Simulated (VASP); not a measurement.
Ga16NiN16 (a cell with a defect): single point with PBE

System: Ga16NiN16 (a cell with a defect).

```
Ga N Ni
1.0
     6.43724    0.00000    0.00000
    -3.21862    5.57482    0.00000
     0.00000    0.00000   10.48707
Ga N Ni
16 16 1
Direct
  0.33331 0.16922 0.25163
  0.16165 0.33528 0.50025
  0.33524 0.17254 0.74350
  0.16317 0.34323 0.00462
  0.33669 0.66284 0.25758
  0.16316 0.83546 0.49776
  0.32904 0.66956 0.74797
  0.18652 0.81749 0.01940
  0.83206 0.16711 0.25071
  0.66347 0.33532 0.49676
  0.83023 0.16814 0.74846
  0.66092 0.33869 0.00162
  0.83104 0.66604 0.25131
  0.66369 0.83740 0.49991
  0.82465 0.66256 0.74291
  0.65547 0.83489 0.00477
  0.32935 0.16957 0.43828
  0.16535 0.33519 0.19140
  0.34927 0.20430 0.93274
  0.16383 0.33815 0.68645
  0.33125 0.66767 0.44107
  0.17044 0.83062 0.19977
  0.33239 0.66631 0.93764
  0.16398 0.83372 0.68368
  0.83052 0.16871 0.43740
  0.66541 0.33380 0.19028
  0.82271 0.17608 0.93816
  0.66508 0.33269 0.68260
  0.82943 0.66951 0.43800
  0.66472 0.83354 0.19144
  0.79073 0.64753 0.93115
  0.66028 0.83537 0.68598
  0.02835 0.96788 0.90884
```

```
Program             : VASP 6.6.1
Task                : single point
Functional          : PBE
Potentials or basis : VASP PAW PBE potentials, release 64 (Ga_d, N, Ni)
Cutoff              : 520 eV
k mesh              : 2 × 2 × 2, shifted
Occupations         : fermi-dirac, width 0.01 eV
Spin                : no spin polarisation
```

* Pressure: 6.8 GPa
* Largest force: 0.590 eV/Å
* Band gap on the k mesh: 1.33 eV

Forces in eV/Å, atoms in the order of the input:
```
Ga  -0.050  0.021  0.040
Ga   0.060 -0.008  0.064
Ga  -0.042  0.054  0.069
Ga   0.036  0.014  0.062
Ga  -0.082  0.053  0.052
Ga   0.062 -0.021  0.048
Ga  -0.029  0.019  0.067
Ga   0.089 -0.043  0.089
Ga  -0.048  0.025  0.056
Ga   0.046 -0.030  0.072
Ga  -0.021  0.032  0.066
Ga   0.115 -0.077  0.116
Ga  -0.031  0.040  0.042
Ga   0.039 -0.043  0.068
Ga  -0.057  0.020  0.069
Ga  -0.017 -0.033  0.052
N   -0.004  0.000 -0.051
N    0.030 -0.012 -0.074
N    0.075 -0.273 -0.025
N   -0.032 -0.016 -0.083
N    0.003 -0.006 -0.033
N    0.033 -0.059  0.019
N    0.052 -0.033  0.004
N    0.019 -0.004 -0.046
N   -0.007  0.001 -0.071
N   -0.041  0.038 -0.084
N    0.016 -0.025 -0.080
N    0.012 -0.014 -0.082
N   -0.004 -0.002 -0.032
N   -0.015 -0.004 -0.068
N    0.254  0.123 -0.002
N    0.008  0.000 -0.078
Ni  -0.469  0.262 -0.244
```

Stress tensor (GPa, compression positive):
```
 7.37 -0.69  0.49
-0.69  6.45 -0.22
 0.49 -0.22  6.57
```

Levels at points of the mesh, in eV from the valence-band top:
```tsv
k point	band 145	band 146	band 147	band 148	band 149	band 150	band 151	band 152	band 153	band 154
(0.25, 0.25, 0.25)	-1.29	-1.03	-0.65	-0.52	-0.37	2.31	2.65	2.91	3.14	3.27
```

Wall time 57 min on 1 thread of Intel Xeon 8259CL, with other jobs on the host, peak memory 0.75 GiB.

Caveat: the k points lie up to 0.56 Å⁻¹ apart. Spin polarisation is off, so any magnetic state and its effect on volume and gap are missing.
